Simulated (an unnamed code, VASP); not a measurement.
One calculation of SrVO3, two programs

The input INCAR:

```
SYSTEM = SrVO3
PREC     = Accurate       ! precision mode
ENCUT    = 520            ! plane-wave cutoff, eV
EDIFF    = 1E-6           ! SCF threshold, eV
ISMEAR   = 0              ! smearing method
SIGMA    = 0.1            ! smearing width, eV
LREAL    = .False.        ! projectors in reciprocal space
LASPH    = .True.         ! aspherical terms in the spheres
NELM     = 150            ! most SCF steps
ALGO     = Normal         ! electronic algorithm
ISIF     = 2              ! what is computed and relaxed
LWAVE    = .False.        ! write WAVECAR
LCHARG   = .True.         ! write CHGCAR
ISPIN    = 2              ! spin polarisation
MAGMOM   = 0 0.22 0 0 0   ! initial moments
LORBIT   = 11             ! projections on sites
LMAXMIX  = 4              ! l up to which the mixer works
GGA      = PS             ! functional
LELF     = .True.         ! ELF
LVHAR    = .True.       
NBANDS   = 32             ! bands
```

The input KPOINTS:

```
regular mesh
0
Gamma
  10 10 10
  0 0 0
```

File POSCAR:

```
SrVO3
1.0
    3.8850519157      0.0000000000      0.0000000000
    0.0000000000      3.8850519157      0.0000000000
    0.0000000000      0.0000000000      3.8850519157
Sr V O
1 1 3
Direct
    0.5000000000      0.5000000000      0.5000000000
    0.0000000000      0.0000000000      0.0000000000
    0.5000000000      0.0000000000      0.0000000000
    0.0000000000      0.5000000000      0.0000000000
    0.0000000000      0.0000000000      0.5000000000
```

Input for the unnamed code:

```yaml
crystal:
  lattice:
    - [3.8850519147, 0.0, 0.0]
    - [0.0, 3.8850519147, 0.0]
    - [0.0, 0.0, 3.8850519147]
  atoms:
    - { symbol: Sr, position: [0.5, 0.5, 0.5] }
    - { symbol: V, position: [0.0, 0.0, 0.0], spin: 0.22 }
    - { symbol: O, position: [0.5, 0.0, 0.0] }
    - { symbol: O, position: [0.0, 0.5, 0.0] }
    - { symbol: O, position: [0.0, 0.0, 0.5] }
basis:
  ecutwfc: 420
kpoints:
  mp_grid: { grid: [10, 10, 10] }
hamiltonian:
  xc: pbesol
scf:
  occupations: { method: gaussian, width: 0.1 }
output:
  forces: true
  stress: true
  eigenvalues: true
  populations: true
magnetization:
  spin_polarized: true
```

Alike in both runs: task single point; functional PBEsol; k mesh 10 × 10 × 10; occupations gaussian, width 0.1 eV; collinear spin.

```csv
,VASP,unnamed code
version,VASP 6.6.1,unnamed code
potentials or method,"VASP PAW PBE potentials, release 64 (Sr_sv, V_sv, O)","scalar-relativistic, plane waves, PAW"
plane-wave cutoff (eV),520,420
valence electrons in the cell,41,41
```

```csv
,VASP,unnamed code,unnamed code less VASP
gap on the k mesh at the Fermi level (eV),none,none,-
pressure (GPa),-9.4,-10.2,-0.76
net moment per atom (μB),0.06,0.06,0.000
size of the moment on the site where the two differ most (μB),0.30,0.24,-0.056
```

VASP's potentials were made for PBE, not for PBEsol. Site moments also hang on the region over which each program counts them. A gap of «none» marks a metal or a gap that the smearing closes. The functional is the same, so the differences come from potentials, cutoffs and numerics.

Run times:

|  | unnamed code | VASP |
| --- | --- | --- |
| wall time | 17 s | not given |
| run on | 1 thread | 1 core |
| processor | Arm Neoverse V1 | Intel Xeon 6975P-C (Granite Rapids) |
| launch command | `dft run input.yaml --threads 1 --pin off --max-ram 2560MiB --backend cpu --events-out ev --progress --plain --runs-dir out` | `mpirun -np 1 vasp_std > vasp.out` |

Each time is that of a single run on a shared host, so it is rough. A run may also have computed things that aren't shown. The unnamed code was a development build. These times show the scale of the cost.
